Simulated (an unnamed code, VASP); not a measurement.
## One calculation of Ni2Ge, two programs

```
Ni Ge
1.0
     5.04870    0.00000    0.00000
     0.00000    3.78812    0.00000
     0.00000    0.00000    7.18087
Ni Ge
8 4
Direct
  0.17253 0.75000 0.43967
  0.82747 0.25000 0.56033
  0.67253 0.75000 0.06033
  0.32747 0.25000 0.93967
  0.54457 0.75000 0.70978
  0.45543 0.25000 0.29022
  0.04457 0.75000 0.79022
  0.95543 0.25000 0.20978
  0.20910 0.75000 0.11265
  0.79090 0.25000 0.88735
  0.70910 0.75000 0.38735
  0.29090 0.25000 0.61265
```

Alike in both runs: task single point; functional PBEsol; k mesh 8 × 10 × 6; occupations gaussian, width 0.1 eV; no spin polarisation.

|  | VASP | unnamed code |
| --- | --- | --- |
| version | VASP 6.6.1 | unnamed code |
| potentials or method | VASP PAW PBE potentials, release 64 (Ni, Ge_d) | scalar-relativistic, plane waves, PAW |
| plane-wave cutoff (eV) | 520 | 420 |
| valence electrons in the cell | 136 | 200 |

```tsv
	VASP	unnamed code	unnamed code less VASP
gap on the k mesh at the Fermi level (eV)	none	none	-
pressure (GPa)	0.0	0.0	0.00
traceless stress, the component that is largest in VASP (GPa)	0.09	0.04	-0.055
rms of the force components (eV/Å)	0.003	0.002	-0.0013
```

VASP's potentials were made for PBE, not for PBEsol. Atom by atom the forces differ by 0.004 eV/Å (rms over components). A gap of «none» marks a metal or a gap that the smearing closes. VASP's potentials hold 136 valence electrons a cell and the unnamed code's 200, so a difference there can come from the potentials and not from the codes.

Cost of the runs:

|  | VASP | unnamed code |
| --- | --- | --- |
| wall time | not given | 82 s |
| run on | 1 core | 2 threads |
| processor | virtual AMD Turin | AMD EPYC 9R45 (Zen 5) |
| launch command | `mpirun -np 1 vasp_std > vasp.out` | `dft run input.yaml --threads 2 --pin off --max-ram 5120MiB --backend cpu --events-out ev --progress --plain --runs-dir out` |

Each time is that of a single run on a shared host, so it is rough. A run may also have computed things that aren't shown. The unnamed code was a development build.
